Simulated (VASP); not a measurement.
Here is a VASP 6.6.1 calculation.

Contents of INCAR:

```
ALGO = Normal
EDIFF = 1E-6
ENCUT = 750
GGA = PE
GGA_COMPAT = F
ISIF = 2
ISMEAR = 0
ISPIN = 2
LASPH = T
LCHARG = T
LELF = T
LORBIT = 11
LREAL = F
LVHAR = T
LWAVE = F
MAGMOM = 0 0 0 0 1
NBANDS = 22
NELM = 200
PREC = Accurate
SIGMA = 0.1
```

KPOINTS

```
k-points
0
Gamma
  6 6 4
```

POSCAR

```
Li4F
1.0
    4.2821344948      0.0000000000      0.0000000000
   -2.1410672474      3.7084372549      0.0000000000
    0.0000000000      0.0000000000      5.6112856488
Li F
4 1
Direct
    0.3333333333      0.6666666667      0.2484691397
    0.3333333333      0.6666666667      0.7515308603
    0.6666666667      0.3333333333      0.7515308603
    0.6666666667      0.3333333333      0.2484691397
    0.0000000000      0.0000000000      0.5000000000
```

Potentials or basis: VASP PAW PBE potentials, release 64 (Li_sv, F).

The run is started by

```bash
$ cat potpaw_PBE.64/Li_sv/POTCAR potpaw_PBE.64/F/POTCAR > POTCAR
$ mpirun -np 1 vasp_std > vasp.out
```

(1) What does it give for the pressure?

(2) Estimate the net moment.

(3) What does it give for the largest force?

Answers

(1) 0.0 GPa.

(2) -0.01 μB per cell.

(3) 0.019 eV/Å.

The PBE single point behind this (5 atoms in its input) took 2.5 min on one MPI rank of Intel Xeon (Emerald Rapids). The host was shared with other jobs.
